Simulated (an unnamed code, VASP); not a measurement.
**AlMo9 in VASP and in the unnamed code**

```xyz
10
Lattice="1.8247 2.5805 0.0000 -3.6494 2.5805 0.0000 0.0000 0.0000 20.9392" Properties=species:S:1:pos:R:3 pbc="T T T"
Mo    0.0000    0.0000    6.0932
Mo   -0.9124    2.5805    6.1318
Mo   -2.7371    3.8708    8.2639
Mo   -1.8247    1.2903    8.2202
Mo   -3.6494    2.5805   10.4057
Mo   -0.9124    2.5805   10.5365
Mo   -1.8247    1.2903   12.7115
Mo   -3.6494    2.5805   14.9188
Mo   -0.9124    2.5805   14.7569
Al    0.9124    1.2903   12.6575
```

Alike in both runs: functional PBE; k mesh 12 × 8 × 1; occupations methfessel-paxton of order 1, width 0.1 eV; no spin polarisation.

The unnamed code relaxed the structure, and its values are those at the end. VASP's run is a single point on that final structure, the one shown.

|  | VASP | unnamed code |
| --- | --- | --- |
| version | VASP 6.6.1 | unnamed code |
| potentials or method | VASP PAW PBE potentials, release 64 (Mo_sv, Al), cutoff 400 eV | scalar-relativistic, plane waves, PAW |
| valence electrons in the cell | 129 | 129 |

The unnamed code gave:

```
gap on the k mesh at the Fermi level (eV) : none
rms of the force components (eV/Å)        : 0.003
```

Estimate VASP's values.

gap on the k mesh at the Fermi level (eV): none; rms of the force components (eV/Å): 0.012.

A gap of «none» marks a metal or a gap that the smearing closes. The functional is the same, so the differences come from potentials, cutoffs and numerics. The unnamed code's warnings: vacuum density over bound, xc potential rough in thin density.

Time and hardware:

- unnamed code: 137 s of wall time on 4 threads of an AMD EPYC 7R43 (Zen 3), started by `dft run input.yaml --threads 4 --pin off --max-ram 10240MiB --backend cpu --events-out ev --progress --plain --runs-dir out`.

Each run was timed once on a shared host, so it is rough. The unnamed code's time covers its whole relaxation, of 6 steps. The unnamed code was a development build.
